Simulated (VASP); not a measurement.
Write the native input for VASP 6.6.1 that does the following.

* Task: relaxation of cell and atoms
* Functional: PBEsol
* Potentials or basis: VASP PAW PBE potentials, release 64 (Co, Sn_d)
* Cutoff: 600 eV
* k mesh: 8 × 8 × 8
* Occupations: gaussian, width 0.1 eV
* Spin: no spin polarisation
* Dipole correction: no
* Further INCAR settings: ALGO = Fast; EDIFF = 1e-06; IBRION = 2; EDIFFG = -0.005; NSW = 100; ISIF = 3

The structure of CoSn2 lies in POSCAR:

```
CoSn2
1.0
   -3.1825000000      3.1825000000      2.7285000000
    3.1825000000     -3.1825000000      2.7285000000
    3.1825000000      3.1825000000     -2.7285000000
Co Sn
2 4
Direct
    0.2500000000      0.2500000000      0.0000000000
    0.7500000000      0.7500000000      0.0000000000
    0.6580000000      0.1580000000      0.8160000000
    0.1580000000      0.3420000000      0.5000000000
    0.3420000000      0.8420000000      0.1840000000
    0.8420000000      0.6580000000      0.5000000000
```

One way to write it, as run:

INCAR

```
SYSTEM = CoSn2
PREC = Accurate ; ENCUT = 600
EDIFF = 1E-6 ; ISMEAR = 0
SIGMA = 0.1 ; LREAL = .FALSE.
LASPH = .TRUE. ; NELM = 100
ALGO = Fast ; ISIF = 3
LWAVE = .FALSE. ; LCHARG = .FALSE.
GGA = PS ; IBRION = 2
NSW = 100 ; EDIFFG = -0.005
```

KPOINTS

```
Automatic mesh
0
G
  8 8 8
  0 0 0
```

Potentials or basis: VASP PAW PBE potentials, release 64 (Co, Sn_d).

The run is started by

```console
$ cat potpaw_PBE.64/Co/POTCAR potpaw_PBE.64/Sn_d/POTCAR > POTCAR
$ mpirun -np 1 vasp_std > vasp.out
```

Results of the run:

```json
{"Relaxed volume": "17.73 Å³/atom", "Relaxed cell": "a = 5.196 Å, b = 5.196 Å, c = 5.196 Å, α = 105.66°, β = 105.66°, γ = 117.40°", "Space group after relaxing (to 0.1 Å)": "I4/mcm (No. 140)", "Energy gained by relaxing": "30.7 meV/atom", "Ionic steps": "23", "Pressure after relaxing": "0.0 GPa", "Band gap on the k mesh": "zero (bands 37 and 38 overlap by 1.65 eV)"}
```

Caveat: the PAW data sets were made with another functional, which shifts forces and pressure a little; spin-orbit coupling is left out, which moves the levels of the heavy elements; the run has no spin polarisation.

Run time: 61 min on 1 thread of Intel(R) Xeon(R) Platinum 8259CL CPU @ 2.50GHz (Skylake/Cascade Lake) (shared host), peak memory 0.47 GiB.
